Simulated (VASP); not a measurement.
# AlN (P1) in VASP: notebook, part 2 of 2

VASP 6.6.1. Earlier steps stand in the parts before.

## Step 3: Single point, PBE (atoms moved at random)

Contents of INCAR:

```
SYSTEM = AlN
PREC     = Accurate       ! precision mode
ENCUT    = 520            ! plane-wave cutoff, eV
EDIFF    = 1E-6           ! SCF threshold, eV
ISMEAR   = 0              ! smearing method
SIGMA    = 0.05           ! smearing width, eV
LREAL    = .FALSE.        ! projectors in reciprocal space
LASPH    = .TRUE.         ! aspherical terms in the spheres
NELM     = 80             ! most SCF steps
ALGO     = Normal         ! electronic algorithm
ISIF     = 2              ! what is computed and relaxed
LWAVE    = .FALSE.        ! write WAVECAR
LCHARG   = .FALSE.        ! write CHGCAR
GGA      = PE             ! functional
NBANDS   = 16             ! bands
```

Contents of KPOINTS:

```
Automatic mesh
0
G
  12 12 6
  0 0 0
```

Contents of POSCAR:

```
AlN
1.0
    3.1302395627      0.0000000000      0.0000000000
   -1.5651197814      2.7108669813      0.0000000000
    0.0000000000      0.0000000000      5.0179796546
Al N
2 2
Direct
    0.1763069763      0.5027706561     -0.0093148081
    0.7037180004      0.4141447310      0.5244943429
    0.4164932295      0.7996492800      0.4177468964
    0.7034817937      0.2834353329      0.8370735689
```

Potentials or basis: VASP PAW PBE potentials, release 64 (Al, N).

Started as:

```sh
$ cat potpaw_PBE.64/Al/POTCAR potpaw_PBE.64/N/POTCAR > POTCAR
$ mpirun -np 1 vasp_std > vasp.out
```

OUTCAR:

```text
SYSTEM = AlN
   PREC = Accurate
   ENCUT = 520
   EDIFF = 1E-6
   ISMEAR = 0
   LREAL = .FALSE.
   LASPH = .TRUE.
   NELM = 80
   ISIF = 2
   GGA = PE

 ion  position               nearest neighbor table
   1  0.176  0.503  0.991-   4 1.50   4 2.22   4 2.29   3 2.31   2 2.71   2 2.96   2 3.01   2 3.23

   2  0.704  0.414  0.524-   4 1.62   3 1.75   3 1.91   3 2.01   1 2.71   1 2.96   1 3.01   1 3.23

   3  0.416  0.800  0.418-   2 1.75   2 1.91   2 2.01   1 2.31
   4  0.703  0.283  0.837-   1 1.50   2 1.62   1 2.22   1 2.29

  LATTYP: Found a hexagonal cell.
 ALAT       =     3.1302395627
 C/A-ratio  =     1.6030656932

  Lattice vectors:

 A1 = (   3.1302395627,   0.0000000000,   0.0000000000)
 A2 = (  -1.5651197814,   2.7108669813,   0.0000000000)
 A3 = (   0.0000000000,   0.0000000000,   5.0179796546)

Analysis of symmetry for initial positions (statically):
=====================================================================
 Subroutine PRICEL returns:
 Original cell was already a primitive cell.

 Routine SETGRP: Setting up the symmetry group for a
 hexagonal supercell.

 Subroutine GETGRP returns: Found  1 space group operations
 (whereof  1 operations were pure point group operations)
 out of a pool of 24 trial point group operations.

The static configuration has the point symmetry C_1 .

Analysis of symmetry for dynamics (positions and initial velocities):
=====================================================================
 Subroutine PRICEL returns:
 Original cell was already a primitive cell.

 Routine SETGRP: Setting up the symmetry group for a
 hexagonal supercell.

 Subroutine GETGRP returns: Found  1 space group operations
 (whereof  1 operations were pure point group operations)
 out of a pool of 24 trial point group operations.

The dynamic configuration has the point symmetry C_1 .

 Subroutine INISYM returns: Found  1 space group operations
 (whereof  1 operations are pure point group operations),
 and found     1 'primitive' translations

----------------------------------------------------------------------------------------

                                     Primitive cell

  volume of cell :      42.5809

  direct lattice vectors                    reciprocal lattice vectors
     3.130239563  0.000000000  0.000000000     0.319464367  0.184442838  0.000000000
    -1.565119781  2.710866981  0.000000000     0.000000000  0.368885676  0.000000000
     0.000000000  0.000000000  5.017979655     0.000000000  0.000000000  0.199283391

  length of vectors
     3.130239563  3.130239563  5.017979655     0.368885676  0.368885676  0.199283391

  position of ions in fractional coordinates (direct lattice)
     0.176306976  0.502770656  0.990685192
     0.703718000  0.414144731  0.524494343
     0.416493229  0.799649280  0.417746896
     0.703481794  0.283435333  0.837073569

  ion indices of the primitive-cell ions
   primitive index   ion index
                 1           1
                 2           2
                 3           3
                 4           4

----------------------------------------------------------------------------------------

 KPOINTS: Automatic mesh

Automatic generation of k-mesh.
 Grid dimensions read from file:
 generate k-points for:   12   12    6

 Generating k-lattice:

  Cartesian coordinates                     Fractional coordinates (reciprocal lattice)
     0.026622031  0.015370237  0.000000000     0.083333333 -0.000000000  0.000000000
     0.000000000  0.030740473  0.000000000     0.000000000  0.083333333  0.000000000
     0.000000000  0.000000000  0.033213898     0.000000000  0.000000000  0.166666667

  Length of vectors
     0.030740473  0.030740473  0.033213898

  Shift w.r.t. Gamma in fractional coordinates (k-lattice)
     0.000000000  0.000000000  0.000000000

 Subroutine IBZKPT returns following result:
 ===========================================

 Found    436 irreducible k-points:

 Following reciprocal coordinates:
            Coordinates               Weight
  0.000000  0.000000  0.000000      1.000000
  0.083333  0.000000  0.000000      2.000000
  0.000000  0.083333  0.000000      2.000000
 -0.083333  0.083333  0.000000      2.000000
  0.166667 -0.000000  0.000000      2.000000
  0.000000  0.166667  0.000000      2.000000
[... 16 lines left out ...]
  0.166667  0.083333  0.000000      2.000000
 -0.083333  0.250000  0.000000      2.000000
 [... further k-points ...]
   k-points           NKPTS =    436   k-points in BZ     NKDIM =    436   number of bands    NBANDS=     16
   number of dos      NEDOS =    301   number of ions     NIONS =      4
   total plane-waves  NPLWV =  23040
   dimension x,y,z NGX =    24 NGY =   24 NGZ =   40
   dimension x,y,z NGXF=    48 NGYF=   48 NGZF=   80
   ions per type =               2   2
   NGX,Y,Z   is equivalent  to a cutoff of  12.75, 12.75, 13.25 a.u.
   NGXF,Y,Z  is equivalent  to a cutoff of  25.49, 25.49, 26.50 a.u.
 SYSTEM =  AlN
   PREC   = accura    normal or accurate (medium, high low for compatibility)
   ISTART =      0    job   : 0-new  1-cont  2-samecut
   ICHARG =      2    charge: 1-file 2-atom 10-const
   ISPIN  =      1    spin polarized calculation?
   LNONCOLLINEAR =      F non collinear calculations
   LSORBIT =      F    spin-orbit coupling
   LASPH  =      T    aspherical Exc in radial PAW
   ENCUT  =  520.0 eV  38.22 Ry    6.18 a.u.   5.82  5.82  9.33*2*pi/ulx,y,z
   NELM   =     80;   NELMIN=  2; NELMDL= -5     # of ELM steps
   EDIFF  = 0.1E-05   stopping-criterion for ELM
   LREAL  =      F    real-space projection
   EDIFFG = 0.1E-04   stopping-criterion for IOM
   NSW    =      0    number of steps for IOM
   IBRION =     -1    ionic relax: 0-MD 1-quasi-New 2-CG
   NFREE  =      0    steps in history (QN), initial steepest desc. (CG)
   ISIF   =      2    stress and relaxation
   ISYM   =      2    0-nonsym 1-usesym 2-fastsym
   POTIM  = 0.5000    time-step for ionic-motion
   TEBEG  =    0.0;   TEEND  =   0.0 temperature during run
   PSTRESS=    0.0 pullay stress
   NELECT =      16.0000    total number of electrons
   NUPDOWN=      -1.0000    fix difference up-down
   EMIN   =  10.00;   EMAX   =-10.00  energy-range for DOS
   EFERMI =   0.00;   METHOD = LEGACY
   ISMEAR =     0;   SIGMA  =   0.05  broadening in eV -4-tet -1-fermi 0-gaus
   EFERMI_NEDOS =   21; number of points for ismear=-14 and -15
   IALGO  =     38    algorithm
   IMIX   =      4    mixing-type and parameters
     AMIX     =   0.40;   BMIX     =  1.00
     AMIX_MAG =   1.60;   BMIX_MAG =  1.00
  volume/ion in A,a.u.               =      10.65        71.84
  Fermi-wavevector in a.u.,A,eV,Ry     =   1.181345  2.232418 18.987951  1.395575
  Thomas-Fermi vector in A             =   2.317620
   LORBIT       =      0    0 simple, 1 ext, 2 COOP (PROOUT), +10 PAW based schemes
   GGA     = PE    functional components
   LHFCALC =     F    Hartree Fock is set to
   AEXX    =    0.0000 exact exchange contribution
   IVDW    =     0    specifies the selected vdW correction
   LEPSILON=     F    determine dielectric tensor
   LRPA    =     F    only Hartree local field effects (RPA)
 non-spin polarized calculation
 Gauss-broadening in eV      SIGMA  =   0.05
  energy-cutoff  :      520.00
  volume of cell :       42.58
 maximum number of plane-waves:      1170
   NGX = 11   NGY = 11   NGZ = 19

 number of electron      16.0000001 magnetization

 Free energy of the ion-electron system (eV)
  ---------------------------------------------------
  ext. energy  EPLUGINS =         0.00000000
  ---------------------------------------------------
  free energy    TOTEN  =       -24.88020161 eV

  energy without entropy =      -24.88020161  energy(sigma->0) =      -24.88020161

 E-fermi :   6.5089     XC(G=0): -10.8200

 val. band max:        6.2902708383   @ k =   0.0833   0.0000   0.0000
 cond. band min:       8.8857284544   @ k =   0.0000   0.0000   0.0000
 fundamental gap:      2.5954576161
 Fermi energy:         6.5089188039

 k-point     1 :       0.0000    0.0000    0.0000
  band No.  band energies     occupation
      1      -9.4372      2.00000
      2      -6.8151      2.00000
      3      -0.0139      2.00000
      4       4.4862      2.00000
      5       4.9665      2.00000
      6       5.6845      2.00000
[... 8 lines left out ...]
     15      18.6843      0.00000
     16      19.7634      0.00000
[... 419 lines left out ...]
 k-point    24 :      -0.0833    0.2500    0.0000
  band No.  band energies     occupation
      1      -8.8948      2.00000
      2      -6.5280      2.00000
      3       0.6634      2.00000
      4       3.0119      2.00000
      5       3.3252      2.00000
      6       4.6621      2.00000
[... 8 lines left out ...]
     15      18.7654      0.00000
     16      19.9582      0.00000

 [... further k-points ...]
[... 5 lines left out ...]
  --------------------------------------------------------------------------------------
  -------------------------------------------------------------------------------------
  Total        8.4005241      4.7186688     14.9047892      4.8443285      3.7857541      9.3733260
  in kB      316.0838341    177.5478436    560.8177369    182.2759992    142.4453574    352.6871417
  external PRESSURE =     351.4831382 kB  Pullay stress =       0.0000000 kB

 VOLUME and BASIS-vectors are now :
 -----------------------------------------------------------------------------
  energy-cutoff  :      520.00
  volume of cell :       42.58
      direct lattice vectors                 reciprocal lattice vectors
     3.130239563  0.000000000  0.000000000     0.319464367  0.184442838  0.000000000
    -1.565119781  2.710866981  0.000000000     0.000000000  0.368885676  0.000000000
     0.000000000  0.000000000  5.017979655     0.000000000  0.000000000  0.199283391

 POSITION                                       TOTAL-FORCE (eV/Angst)
 -----------------------------------------------------------------------------------
     -0.23501      1.36294      4.97124        12.052458      7.003390      7.369175
      1.55462      1.12269      2.63190        -0.321800      3.382504     -6.099009
      0.05218      2.16774      2.09625        -0.786227     -4.276659     -3.703806
      1.75846      0.76836      4.20042       -10.944431     -6.109234      2.433639
 -----------------------------------------------------------------------------------
    total drift:                               -0.001119     -0.001479     -0.001027

  FREE ENERGIE OF THE ION-ELECTRON SYSTEM (eV)
  ---------------------------------------------------
  free  energy   TOTEN  =       -24.8802016057 eV

  energy  without entropy=      -24.8802016057  energy(sigma->0) =      -24.88020161
```

It took 5.5 min on 1 thread of Oxide Virtual Turin-like, shared host; peak memory 0.32 GiB.

Results:

```yaml
Free_energy: -24.8802 eV
Pressure: 35.1 GPa
Largest_force: 15.767 eV/Å
Band_gap_on_the_k_mesh: 2.60 eV (least direct gap 2.61 eV)
```

Forces in eV/Å, atoms in the order of the input:
```
Al   12.052   7.003   7.369
Al   -0.322   3.383  -6.099
N    -0.786  -4.277  -3.704
N   -10.944  -6.109   2.434
```

Caveat: the cell differs from its parent crystal (atoms moved at random); the stress differs along the axes, from 18 to 56 GPa; forces of over 1 eV/Å act on the atoms, so gaps and moduli don't describe the material at rest. A k mesh can miss the band edges.
